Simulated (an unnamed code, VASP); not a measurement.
**One calculation of GaN, two programs**

POSCAR

```
GaN
1.0
   -0.0633654888      2.2530556285      2.2530556285
    2.2530556285     -0.0633654888      2.2530556285
    2.2530556285      2.2530556285     -0.0633654888
Ga N
1 1
Direct
   -0.0018114739     -0.0018114739     -0.0018114739
    0.2518114739      0.2518114739      0.2518114739
```

The input INCAR.step1:

```
SYSTEM = GaN
PREC = Accurate ; ENCUT = 520
ISMEAR = -1 ; SIGMA = 0.02
LREAL = .FALSE. ; LASPH = .TRUE.
NELM = 150 ; MAGMOM = 0 0 0 0 0 0
LSORBIT = .TRUE. ; GGA_COMPAT = .FALSE.
NBANDS = 30 ; GGA = PE
ALGO = Normal ; EDIFF = 1E-4
LWAVE = .TRUE. ; LCHARG = .FALSE.
```

File INCAR.step2:

```
SYSTEM = GaN
PREC = Accurate ; ENCUT = 520
EDIFF = 1E-7 ; ISMEAR = -1
SIGMA = 0.02 ; LREAL = .FALSE.
LASPH = .TRUE. ; NELM = 150
ALGO = Normal ; ISIF = 2
LWAVE = .FALSE. ; LCHARG = .TRUE.
MAGMOM = 0 0 0 0 0 0 ; LORBIT = 11
LSORBIT = .TRUE. ; GGA_COMPAT = .FALSE.
LORBMOM = .TRUE. ; METAGGA = R2SCAN
LMIXTAU = .TRUE. ; LVHAR = .TRUE.
NBANDS = 30 ; ISTART = 1
```

KPOINTS

```
Automatic mesh
0
G
  10 10 10
  0 0 0
```

Input for the unnamed code:

```yaml
crystal:
  lattice:
    - [-0.0633654888, 2.2530556285, 2.2530556285]
    - [2.2530556285, -0.0633654888, 2.2530556285]
    - [2.2530556285, 2.2530556285, -0.0633654888]
  atoms:
    - { symbol: Ga, position: [-0.0018114739, -0.0018114739, -0.0018114739] }
    - { symbol: "N", position: [0.2518114739, 0.2518114739, 0.2518114739] }
kpoints:
  mp_grid: { grid: [10, 10, 10] }
  band_path:
    path:
      - [0.0, 0.0, 0.0]
      - [-0.5, -0.5, 0.0]
      - [-0.375, -0.375, 0.25]
      - [-0.375, 0.0, 0.375]
      - [0.0, 0.0, 0.5]
      - [-0.5, -0.25, 0.25]
    npoints: 1
hamiltonian:
  xc: r2scan
scf:
  occupations: { method: fermi_dirac, width: 0.02 }
  n_extra_bands: 8
magnetization:
  noncollinear: true
  spin_orbit: true
output:
  forces: true
  stress: true
  eigenvalues: true
```

Change from the starting cell: epitaxial_111 strain +3.0%.

Alike in both runs: task single point; functional r2SCAN; k mesh 10 × 10 × 10; occupations fermi-dirac, width 0.02 eV; non-collinear spin, spin-orbit coupling.

|  | VASP | unnamed code |
| --- | --- | --- |
| version | VASP 6.6.1 | unnamed code |
| potentials or method | VASP PAW PBE potentials, release 64 (Ga_d, N) | plane waves, PAW |
| plane-wave cutoff (eV) | 520 | 500 |
| valence electrons in the cell | 18 | 18 |

```csv
,VASP,unnamed code,unnamed code less VASP
pressure (GPa),-7.3,-8.2,-0.92
"traceless stress, the component that is largest in VASP (GPa)",4.14,4.10,-0.035
rms of the force components (eV/Å),0.010,0.000,-0.0099
```

VASP's potentials were made for PBE, not for r2SCAN. Atom by atom the forces differ by 0.010 eV/Å (rms over components).

Cost of the runs:

|  | unnamed code | VASP |
| --- | --- | --- |
| wall time | 4.2 s | not given |
| run on | 2 threads | 1 core |
| processor | AMD EPYC 7R13 (Zen 3) | virtual AMD Turin |
| GPUs | 1 NVIDIA H100 GPU | none |
| launch command | not recorded | `mpirun -np 1 vasp_ncl > vasp.out` |

Each run was timed once on a host shared with other jobs, which can slow it. A run may also have computed things that aren't shown. The unnamed code was a development build. These times show the scale of the cost.
